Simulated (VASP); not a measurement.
Write the native input for VASP 6.6.1 that does the following.

```
Task                   : single point
Functional             : PBE
Potentials or basis    : VASP PAW PBE potentials, release 64 (In_d, Te, O)
Cutoff                 : 520 eV
k mesh                 : 6 × 6 × 4
Occupations            : gaussian, width 0.01 eV
Spin                   : no spin polarisation
Dipole correction      : no
Further INCAR settings : ALGO = Normal; EDIFF = 1e-06; NBANDS = 30
```

The structure of In2Te2O lies in POSCAR:

```
In2Te2O
1.0
    4.4360750663      0.0000000000      0.0000000000
   -2.2180375331      3.8417537006      0.0000000000
    0.0000000000      0.0000000000     10.5604984349
In Te O
2 2 1
Direct
    0.0000000000      0.0000000000      0.8134302255
    0.0000000000      0.0000000000      0.1865697745
    0.3333333333      0.6666666667      0.3092846820
    0.6666666667      0.3333333333      0.6907153180
    0.0000000000      0.0000000000      0.0000000000
```

One way to write it, as run:

INCAR

```
PREC = Accurate
ENCUT = 520
EDIFF = 1E-6
ISMEAR = 0
SIGMA = 0.01
LREAL = F
LASPH = T
NELM = 60
ALGO = Normal
ISIF = 2
LWAVE = F
LCHARG = F
GGA = PE
NBANDS = 30
```

KPOINTS

```
Automatic mesh
0
Gamma
  6 6 4
```

Potentials or basis: VASP PAW PBE potentials, release 64 (In_d, Te, O).

Launch:

```sh
$ cat potpaw_PBE.64/In_d/POTCAR potpaw_PBE.64/Te/POTCAR potpaw_PBE.64/O/POTCAR > POTCAR
$ mpirun -np 1 vasp_std > vasp.out
```

Results of the run:

- Pressure: 0.1 GPa
- Largest force: 0.051 eV/Å
- Band gap on the k mesh: 1.08 eV

Caveat: spin-orbit coupling is left out, which moves the levels of the heavy elements; this functional lacks dispersion, which binds layers or chains, so the pressure and a relaxed spacing across them are unreliable.

Run time: 4.2 min on 1 thread of Intel Xeon 8259CL (shared host), peak memory 0.35 GiB.
